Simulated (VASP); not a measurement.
# HCl (Fm-3m) in VASP: further runs

Runs on HCl. Level: PBEsol. Tasks: single point, relaxation of cell and atoms.

All numbers are computed with VASP 6.6.1; they aren't measurements. Logs are shortened: lines on timing, memory, paths and dates and some standing lists are left out, and cuts for length are marked.

## (1) The cell of the first run

Symmetry: Fm-3m, No. 225, cubic system. The conventional cell has a = 4.443 Å, b = 4.443 Å, c = 4.443 Å, α = 90.00°, β = 90.00°, γ = 90.00°. Within 2.9 Å of H (site symmetry m-3m) lie 6 Cl at 2.22 Å. Within 2.9 Å of Cl (site symmetry m-3m) lie 6 H at 2.22 Å.

## (2) Single point, PBEsol

INCAR

```
SYSTEM = HCl
PREC = Accurate ; ENCUT = 500
EDIFF = 1E-6 ; ISMEAR = -1
SIGMA = 0.05 ; LREAL = .FALSE.
LASPH = .TRUE. ; NELM = 120
ALGO = Normal ; ISIF = 2
LWAVE = .FALSE. ; LCHARG = .FALSE.
GGA = PS ; NBANDS = 11
GGA_COMPAT = .FALSE.
```

KPOINTS

```
Automatic mesh
0
G
  18 18 18
  0 0 0
```

POSCAR

```
HCl
1.0
    0.0000000000      2.2215638691      2.2215638691
    2.2215638691      0.0000000000      2.2215638691
    2.2215638691      2.2215638691      0.0000000000
H Cl
1 1
Direct
    0.0000000000      0.0000000000      0.0000000000
    0.5000000000      0.5000000000      0.5000000000
```

Potentials or basis: VASP PAW PBE potentials, release 64 (H, Cl).

The run is started by

```sh
$ cat potpaw_PBE.64/H/POTCAR potpaw_PBE.64/Cl/POTCAR > POTCAR
$ mpirun -np 1 vasp_std > vasp.out
```

OUTCAR:

```text
SYSTEM = HCl
   PREC = Accurate
   ENCUT = 500
   EDIFF = 1E-6
   ISMEAR = -1
   LREAL = .FALSE.
   LASPH = .TRUE.
   NELM = 120
   ISIF = 2
   GGA = PS

 ion  position               nearest neighbor table
   1  0.000  0.000  0.000-
   2  0.500  0.500  0.500-

  LATTYP: Found a face centered cubic cell.
 ALAT       =     4.4431277382

  Lattice vectors:

 A1 = (   0.0000000000,   2.2215638691,   2.2215638691)
 A2 = (   2.2215638691,   0.0000000000,   2.2215638691)
 A3 = (   2.2215638691,   2.2215638691,   0.0000000000)

Analysis of symmetry for initial positions (statically):
=====================================================================
 Subroutine PRICEL returns:
 Original cell was already a primitive cell.

 Routine SETGRP: Setting up the symmetry group for a
 face centered cubic supercell.

 Subroutine GETGRP returns: Found 48 space group operations
 (whereof 48 operations were pure point group operations)
 out of a pool of 48 trial point group operations.

The static configuration has the point symmetry O_h .

Analysis of symmetry for dynamics (positions and initial velocities):
=====================================================================
 Subroutine PRICEL returns:
 Original cell was already a primitive cell.

 Routine SETGRP: Setting up the symmetry group for a
 face centered cubic supercell.

 Subroutine GETGRP returns: Found 48 space group operations
 (whereof 48 operations were pure point group operations)
 out of a pool of 48 trial point group operations.

The dynamic configuration has the point symmetry O_h .

 Subroutine INISYM returns: Found 48 space group operations
 (whereof 48 operations are pure point group operations),
 and found     1 'primitive' translations

----------------------------------------------------------------------------------------

                                     Primitive cell

  volume of cell :      21.9284

  direct lattice vectors                    reciprocal lattice vectors
     0.000000000  2.221563869  2.221563869    -0.225066678  0.225066678  0.225066678
     2.221563869  0.000000000  2.221563869     0.225066678 -0.225066678  0.225066678
     2.221563869  2.221563869  0.000000000     0.225066678  0.225066678 -0.225066678

  length of vectors
     3.141765753  3.141765753  3.141765753     0.389826921  0.389826921  0.389826921

  position of ions in fractional coordinates (direct lattice)
     0.000000000  0.000000000  0.000000000
     0.500000000  0.500000000  0.500000000

  ion indices of the primitive-cell ions
   primitive index   ion index
                 1           1
                 2           2

----------------------------------------------------------------------------------------

 KPOINTS: Automatic mesh

Automatic generation of k-mesh.
 Grid dimensions read from file:
 generate k-points for:   18   18   18

 Generating k-lattice:

  Cartesian coordinates                     Fractional coordinates (reciprocal lattice)
    -0.012503704  0.012503704  0.012503704     0.055555556  0.000000000  0.000000000
     0.012503704 -0.012503704  0.012503704     0.000000000  0.055555556  0.000000000
     0.012503704  0.012503704 -0.012503704     0.000000000  0.000000000  0.055555556

  Length of vectors
     0.021657051  0.021657051  0.021657051

  Shift w.r.t. Gamma in fractional coordinates (k-lattice)
     0.000000000  0.000000000  0.000000000

 Subroutine IBZKPT returns following result:
 ===========================================

 Found    195 irreducible k-points:

 Following reciprocal coordinates:
            Coordinates               Weight
  0.000000  0.000000  0.000000      1.000000
  0.055556  0.000000  0.000000      8.000000
  0.111111  0.000000  0.000000      8.000000
  0.166667  0.000000  0.000000      8.000000
  0.222222  0.000000  0.000000      8.000000
  0.277778  0.000000  0.000000      8.000000
[... 16 lines left out ...]
 -0.277778  0.055556  0.000000     24.000000
 -0.222222  0.055556  0.000000     24.000000
 [... further k-points ...]
   k-points           NKPTS =    195   k-points in BZ     NKDIM =    195   number of bands    NBANDS=     11
   number of dos      NEDOS =    301   number of ions     NIONS =      2
   total plane-waves  NPLWV =  13824
   dimension x,y,z NGX =    24 NGY =   24 NGZ =   24
   dimension x,y,z NGXF=    48 NGYF=   48 NGZF=   48
   ions per type =               1   1
   NGX,Y,Z   is equivalent  to a cutoff of  12.70, 12.70, 12.70 a.u.
   NGXF,Y,Z  is equivalent  to a cutoff of  25.40, 25.40, 25.40 a.u.
 SYSTEM =  HCl
   PREC   = accura    normal or accurate (medium, high low for compatibility)
   ISTART =      0    job   : 0-new  1-cont  2-samecut
   ICHARG =      2    charge: 1-file 2-atom 10-const
   ISPIN  =      1    spin polarized calculation?
   LNONCOLLINEAR =      F non collinear calculations
   LSORBIT =      F    spin-orbit coupling
   LASPH  =      T    aspherical Exc in radial PAW
   ENCUT  =  500.0 eV  36.75 Ry    6.06 a.u.   5.73  5.73  5.73*2*pi/ulx,y,z
   NELM   =    120;   NELMIN=  2; NELMDL= -5     # of ELM steps
   EDIFF  = 0.1E-05   stopping-criterion for ELM
   LREAL  =      F    real-space projection
   EDIFFG = 0.1E-04   stopping-criterion for IOM
   NSW    =      0    number of steps for IOM
   IBRION =     -1    ionic relax: 0-MD 1-quasi-New 2-CG
   NFREE  =      0    steps in history (QN), initial steepest desc. (CG)
   ISIF   =      2    stress and relaxation
   ISYM   =      2    0-nonsym 1-usesym 2-fastsym
   POTIM  = 0.5000    time-step for ionic-motion
   TEBEG  =    0.0;   TEEND  =   0.0 temperature during run
   PSTRESS=    0.0 pullay stress
   NELECT =       8.0000    total number of electrons
   NUPDOWN=      -1.0000    fix difference up-down
   EMIN   =  10.00;   EMAX   =-10.00  energy-range for DOS
   EFERMI =   0.00;   METHOD = LEGACY
   ISMEAR =    -1;   SIGMA  =   0.05  broadening in eV -4-tet -1-fermi 0-gaus
   EFERMI_NEDOS =   21; number of points for ismear=-14 and -15
   IALGO  =     38    algorithm
   IMIX   =      4    mixing-type and parameters
     AMIX     =   0.40;   BMIX     =  1.00
     AMIX_MAG =   1.60;   BMIX_MAG =  1.00
  volume/ion in A,a.u.               =      10.96        73.99
  Fermi-wavevector in a.u.,A,eV,Ry     =   1.169776  2.210556 18.617883  1.368376
  Thomas-Fermi vector in A             =   2.306244
   LORBIT       =      0    0 simple, 1 ext, 2 COOP (PROOUT), +10 PAW based schemes
   GGA     = PS    functional components
   LHFCALC =     F    Hartree Fock is set to
   AEXX    =    0.0000 exact exchange contribution
   IVDW    =     0    specifies the selected vdW correction
   LEPSILON=     F    determine dielectric tensor
   LRPA    =     F    only Hartree local field effects (RPA)
 non-spin polarized calculation
  energy-cutoff  :      500.00
  volume of cell :       21.93
 maximum number of plane-waves:       568
   NGX = 11   NGY = 11   NGZ = 11

 number of electron       8.0000001 magnetization

 Free energy of the ion-electron system (eV)
  ---------------------------------------------------
  ext. energy  EPLUGINS =         0.00000000
  ---------------------------------------------------
  free energy    TOTEN  =        -4.11545105 eV

  energy without entropy =       -4.11078505  energy(sigma->0) =       -4.11311805

 E-fermi :   3.3223     XC(G=0): -10.5110

 val. band max:        3.3212338199   @ k =   0.0556   0.0556   0.0000
 cond. band min:       3.3230453000   @ k =   0.1111   0.0000   0.0000
 fundamental gap:      0.0018114801
 Fermi energy:         3.3222657795

 k-point     1 :       0.0000    0.0000    0.0000
  band No.  band energies     occupation
      1     -12.9023      2.00000
      2       3.3966      0.36897
      3       3.3966      0.36897
      4       3.3966      0.36897
      5       4.3197      0.00000
      6      15.9511      0.00000
      7      15.9511      0.00000
      8      15.9511      0.00000
      9      19.7506      0.00000
     10      19.7506      0.00000
     11      20.2457      0.00000

 k-point     2 :       0.0556    0.0000    0.0000
  band No.  band energies     occupation
      1     -12.8577      2.00000
      2       2.7557      1.99998
      3       3.3773      0.49893
      4       3.3773      0.49893
      5       4.8665      0.00000
      6      15.7553      0.00000
      7      16.0237      0.00000
      8      16.0237      0.00000
      9      19.4164      0.00000
     10      19.4164      0.00000
     11      19.8828      0.00000

 k-point     3 :       0.1111    0.0000    0.0000
  band No.  band energies     occupation
      1     -12.7257      2.00000
      2       1.7474      2.00000
      3       3.3230      0.99220
      4       3.3230      0.99220
      5       5.5987      0.00000
      6      15.2431      0.00000
      7      16.1862      0.00000
      8      16.1862      0.00000
      9      18.8048      0.00000
     10      18.8048      0.00000
     11      19.3254      0.00000

 k-point     4 :       0.1667    0.0000    0.0000
  band No.  band energies     occupation
      1     -12.5122      2.00000
      2       0.6798      2.00000
      3       3.2429      1.66072
      4       3.2429      1.66072
      5       6.2285      0.00000
      6      14.5478      0.00000
      7      16.2214      0.00000
      8      16.2214      0.00000
      9      18.4778      0.00000
     10      18.4778      0.00000
     11      19.0329      0.00000
[... 239 lines left out ...]
 k-point    22 :      -0.3333    0.0556    0.0000
  band No.  band energies     occupation
      1     -11.3917      2.00000
      2      -2.5348      2.00000
      3       2.6702      2.00000
      4       3.0093      1.99618
      5       7.4210      0.00000
      6      12.2773      0.00000
      7      14.7968      0.00000
      8      15.0479      0.00000
      9      20.2382      0.00000
     10      20.2477      0.00000
     11      22.0740      0.00000

 k-point    23 :      -0.2778    0.0556    0.0000
  band No.  band energies     occupation
      1     -11.7426      2.00000
      2      -1.6971      2.00000
      3       2.7367      1.99998
      4       3.1127      1.97020
      5       7.2048      0.00000
      6      12.8730      0.00000
      7      15.2032      0.00000
      8      15.3465      0.00000
      9      19.1647      0.00000
     10      19.6847      0.00000
     11      20.9958      0.00000

 k-point    24 :      -0.2222    0.0556    0.0000
  band No.  band energies     occupation
      1     -12.0864      2.00000
      2      -0.7419      2.00000
      3       2.8348      1.99988
      4       3.2152      1.78959
      5       6.8978      0.00000
      6      13.5836      0.00000
      7      15.6181      0.00000
      8      15.7186      0.00000
      9      18.2728      0.00000
     10      19.4478      0.00000
     11      20.0237      0.00000

 [... further k-points ...]

------------------------ aborting loop because EDIFF is reached ----------------------------------------

  FORCE on cell =-STRESS in cart. coord.  units (eV):
  Direction    XX          YY          ZZ          XY          YZ          ZX
  --------------------------------------------------------------------------------------
  -------------------------------------------------------------------------------------
  Total       -0.0082332     -0.0082332     -0.0082332      0.0000000     -0.0000000      0.0000000
  in kB       -0.6015545     -0.6015545     -0.6015545      0.0000000     -0.0000000      0.0000000
  external PRESSURE =      -0.6015545 kB  Pullay stress =       0.0000000 kB

 VOLUME and BASIS-vectors are now :
 -----------------------------------------------------------------------------
  energy-cutoff  :      500.00
  volume of cell :       21.93
      direct lattice vectors                 reciprocal lattice vectors
     0.000000000  2.221563869  2.221563869    -0.225066678  0.225066678  0.225066678
     2.221563869  0.000000000  2.221563869     0.225066678 -0.225066678  0.225066678
     2.221563869  2.221563869  0.000000000     0.225066678  0.225066678 -0.225066678

 POSITION                                       TOTAL-FORCE (eV/Angst)
 -----------------------------------------------------------------------------------
      0.00000      0.00000      0.00000        -0.000000      0.000000     -0.000000
      2.22156      2.22156      2.22156         0.000000      0.000000      0.000000
 -----------------------------------------------------------------------------------
    total drift:                               -0.000000     -0.000000      0.000000

  FREE ENERGIE OF THE ION-ELECTRON SYSTEM (eV)
  ---------------------------------------------------
  free  energy   TOTEN  =        -4.1154510500 eV

  energy  without entropy=       -4.1107850516  energy(sigma->0) =       -4.11311805
```

It took 15 s on 1 thread of Intel Xeon 8481C, shared host; peak memory 0.16 GiB.

Results:

```
Free energy            : -4.1155 eV
Pressure               : -0.1 GPa
Band gap on the k mesh : zero (bands 4 and 5 overlap by 1.45 eV)
```

Caveat: the PAW data sets were made with another functional, which shifts forces and pressure a little.

## (3) Relaxation of cell and atoms, PBEsol

This run uses another cell than the first one, of 20.51 Å³/atom.

INCAR

```
  PREC = Accurate
  ENCUT = 500
  EDIFF = 1E-7
  ISMEAR = 0
  SIGMA = 0.1
  LREAL = F
  LASPH = T
  NELM = 120
  ALGO = Normal
  ISIF = 3
  LWAVE = F
  LCHARG = F
  GGA = PS
  IBRION = 2
  NSW = 100
  EDIFFG = -0.05
  GGA_COMPAT = F
  NELMIN = 4
```

KPOINTS

```
regular mesh
0
Gamma
  6 6 6
```

POSCAR

```
HCl
1.0
    0.0000000000      2.7375000000      2.7375000000
    2.7375000000      0.0000000000      2.7375000000
    2.7375000000      2.7375000000      0.0000000000
H Cl
1 1
Direct
    0.0000000000      0.0000000000      0.0000000000
    0.5000000000      0.5000000000      0.5000000000
```

Potentials or basis: VASP PAW PBE potentials, release 64 (H, Cl).

The run is started by

```sh
$ cat potpaw_PBE.64/H/POTCAR potpaw_PBE.64/Cl/POTCAR > POTCAR
$ mpirun -np 1 vasp_std > vasp.out
```

It took 40 s on 1 thread of Intel Xeon 8481C, shared host; peak memory 0.15 GiB.

Results (log left out):

```
Free energy                           : -4.1119 eV
Relaxed volume                        : 11.07 Å³/atom
Relaxed cell                          : a = 3.152 Å, b = 3.152 Å, c = 3.152 Å, α = 60.00°, β = 60.00°, γ = 60.00°
Space group after relaxing (to 0.1 Å) : Fm-3m (No. 225)
Energy gained by relaxing             : 548.4 meV/atom
Ionic steps                           : 7
Pressure after relaxing               : 0.0 GPa
Band gap on the k mesh                : zero (bands 4 and 5 overlap by 1.47 eV)
```

Step by step:
| step | energy change (eV) | largest force (eV/Å) | pressure (GPa) | volume (Å³) |
| --- | --- | --- | --- | --- |
| 1 | 0.0000 | 0.0000 | -10.40 | 41.03 |
| 2 | -0.5056 | 0.0000 | -11.21 | 33.62 |
| 3 | -0.6777 | 0.0000 | 31.09 | 16.84 |
| 4 | -1.0053 | 0.0000 | -7.29 | 25.66 |
| 5 | -1.0758 | 0.0000 | 5.11 | 20.74 |
| 6 | -1.0960 | 0.0000 | -0.90 | 22.44 |
| 7 | -1.0969 | 0.0000 | -0.01 | 22.14 |

Final structure:
```
H Cl
1.0
     0.00000    2.22866    2.22866
     2.22866    0.00000    2.22866
     2.22866    2.22866    0.00000
H Cl
1 1
Direct
  0.00000 0.00000 0.00000
  0.50000 0.50000 0.50000
```

Levels at points of the mesh, in eV from the Fermi level:
| k point | band 2 | band 3 | band 4 | band 5 | band 6 | band 7 |
| --- | --- | --- | --- | --- | --- | --- |
| (0.00, 0.00, 0.00) | 0.03 | 0.03 | 0.03 | 0.87 | 12.58 | 12.58 |
| (0.50, 0.00, 0.00) | -7.01 | -0.51 | -0.51 | 4.39 | 7.98 | 10.91 |
| (0.50, 0.50, 0.00) | -4.97 | -1.92 | -1.92 | -1.45 | 7.79 | 17.54 |

Caveat: the volume moved by over 15 % at a fixed basis, so the end points are rough; the PAW data sets were made with another functional, which shifts forces and pressure a little.

The gap in the log of VASP goes by the Fermi energy; the results here count the filled bands.